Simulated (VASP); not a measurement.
Here is a VASP 6.6.1 calculation.

INCAR

```
SYSTEM = AlRu
ALGO = Normal
DIPOL = 0.5 0.5 0.327
EDIFF = 1E-6
ENCUT = 400
GGA = PE
GGA_COMPAT = .False.
IDIPOL = 3
ISIF = 2
ISMEAR = 1
IVDW = 12
LASPH = .True.
LCHARG = .False.
LDIPOL = .True.
LREAL = .False.
LWAVE = .False.
NBANDS = 44
NELM = 120
NELMDL = -8
PREC = Accurate
SIGMA = 0.1
```

KPOINTS

```
k-points
0
Gamma
  12 8 1
  0 0 0
```

File POSCAR:

```
AlRu
1.0
    3.0037824999      0.0000000000      0.0000000000
    0.0000000000      4.2479899697      0.0000000000
    0.0000000000      0.0000000000     28.0620453403
Ru Al
4 4
Direct
    0.0000000000      0.0000000000      0.2138119274
    0.0000000000      0.5000000000      0.2887243452
    0.0000000000      0.0000000000      0.3652845318
    0.0000000000      0.5000000000      0.4431367044
    0.5000000000      0.5000000000      0.2138119274
    0.5000000000      0.0000000000      0.2895632251
    0.5000000000      0.5000000000      0.3634210301
    0.5000000000      0.0000000000      0.4389443356
```

Potentials or basis: VASP PAW PBE potentials, release 64 (Ru_pv, Al).

Command:

```console
$ cat potpaw_PBE.64/Ru_pv/POTCAR potpaw_PBE.64/Al/POTCAR > POTCAR
$ mpirun -np 1 vasp_std > vasp.out
```

Task: Estimate the band gap on the k mesh.

Result: Zero (bands 34 and 35 overlap by 1.49 eV).

Task: Predict the largest force.

Result: 0.841 eV/Å.

Forces in eV/Å, atoms in the order of the input:
```
Ru   0.000  0.000  0.144
Ru   0.000  0.000  0.320
Ru   0.000  0.000 -0.307
Ru   0.000  0.000 -0.841
Al   0.000  0.000  0.088
Al   0.000  0.000  0.036
Al   0.000  0.000  0.416
Al   0.000  0.000  0.144
```

Time and hardware: the PBE+D3(BJ) single point behind this (8 atoms in its input) took 17 min of wall time on one MPI rank of virtual AMD Turin. The host was shared with other jobs.
